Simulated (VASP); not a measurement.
Write the native input for VASP 6.6.1 that does the following.

* Task: relaxation of cell and atoms
* Functional: PBE
* Potentials or basis: VASP PAW PBE potentials, release 64 (Ge_d, Pt)
* Cutoff: 500 eV
* k mesh: 14 × 14 × 14
* Occupations: gaussian, width 0.1 eV
* Spin: no spin polarisation
* Dipole correction: no
* Further INCAR settings: ALGO = Normal; EDIFF = 1e-07; IBRION = 2; EDIFFG = -0.01; NSW = 80; ISIF = 3

The structure of GePt lies in POSCAR:

```
GePt
1.0
    3.2033367523      0.0000000000      0.0000000000
    0.0000000000      3.2033367523      0.0000000000
    0.0000000000      0.0000000000      3.1605743337
Ge Pt
1 1
Direct
    0.0000000000      0.0000000000      0.0000000000
    0.5000000000      0.5000000000      0.5000000000
```

The input as run:

INCAR

```
ALGO = Normal
EDIFF = 1E-7
EDIFFG = -0.01
ENCUT = 500
GGA = PE
GGA_COMPAT = False
IBRION = 2
ISIF = 3
ISMEAR = 0
LASPH = True
LCHARG = False
LREAL = False
LWAVE = False
NELM = 120
NELMIN = 4
NSW = 80
PREC = Accurate
SIGMA = 0.1
```

KPOINTS

```
k-points
0
Gamma
  14 14 14
```

Potentials or basis: VASP PAW PBE potentials, release 64 (Ge_d, Pt).

Command:

```bash
$ cat potpaw_PBE.64/Ge_d/POTCAR potpaw_PBE.64/Pt/POTCAR > POTCAR
$ mpirun -np 1 vasp_std > vasp.out
```

Results of the run:

The energy gained by relaxing is 0.2 meV/atom and the ionic steps are 5. The pressure after relaxing is 0.0 GPa and the band gap on the k mesh is zero (band 12 reaches 11.98 eV, above the bottom of band 13 at 8.46 eV).

Caveat: spin-orbit coupling is left out, which moves the levels of the heavy elements.

Run time: 3.5 min on 1 thread of Intel Xeon 6975P-C, on a shared host, peak memory 0.28 GiB.
